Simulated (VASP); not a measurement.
Si2Ni:

```xyz
3
Lattice="0.0000 2.6932 2.6932 2.6932 0.0000 2.6932 2.6932 2.6932 0.0000" Properties=species:S:1:pos:R:3 pbc="T T T"
Si    1.3466    1.3466    1.3466
Si    4.0397    4.0397    4.0397
Ni    0.0000    0.0000    0.0000
```

* Program: VASP 6.6.1
* Task: relaxation of cell and atoms
* Functional: PBE
* Potentials or basis: VASP PAW PBE potentials, release 64 (Si, Ni)
* Cutoff: 600 eV
* k mesh: 12 × 12 × 12
* Occupations: methfessel-paxton, width 0.1 eV
* Spin: no spin polarisation

At the start: pressure 4.8 GPa; volume 13.02 Å³/atom.

Task: Where does the relaxation end?

Result: Over 3 steps the energy falls by 6.1 meV/atom and the volume is 13.44 Å³/atom (+3.2 %); space group Fm-3m (No. 225, to 0.1 Å) before and after.

Step by step:
| step | energy change (eV) | largest force (eV/Å) | pressure (GPa) | volume (Å³) |
| --- | --- | --- | --- | --- |
| 1 | 0.0000 | 0.0000 | 4.83 | 39.07 |
| 2 | -0.0076 | 0.0000 | -3.27 | 41.33 |
| 3 | -0.0183 | 0.0000 | -0.02 | 40.32 |

Final structure:
```cif
data_structure
_symmetry_space_group_name_H-M 'P 1'
_symmetry_Int_Tables_number 1
_cell_length_a 3.8490
_cell_length_b 3.8490
_cell_length_c 3.8490
_cell_angle_alpha 60.000
_cell_angle_beta 60.000
_cell_angle_gamma 60.000
_cell_volume 40.32
loop_
_atom_site_label
_atom_site_type_symbol
_atom_site_fract_x
_atom_site_fract_y
_atom_site_fract_z
_atom_site_occupancy
Si1 Si 0.25000 0.25000 0.25000 1
Si2 Si 0.75000 0.75000 0.75000 1
Ni1 Ni 0.00000 0.00000 0.00000 1
```

The PBE cell relaxation behind this (3 atoms in its input) took 95 s of wall time on one MPI rank of Intel Xeon 8481C. Launch command: `mpirun -np 1 vasp_std > vasp.out`. The host was shared with other jobs.
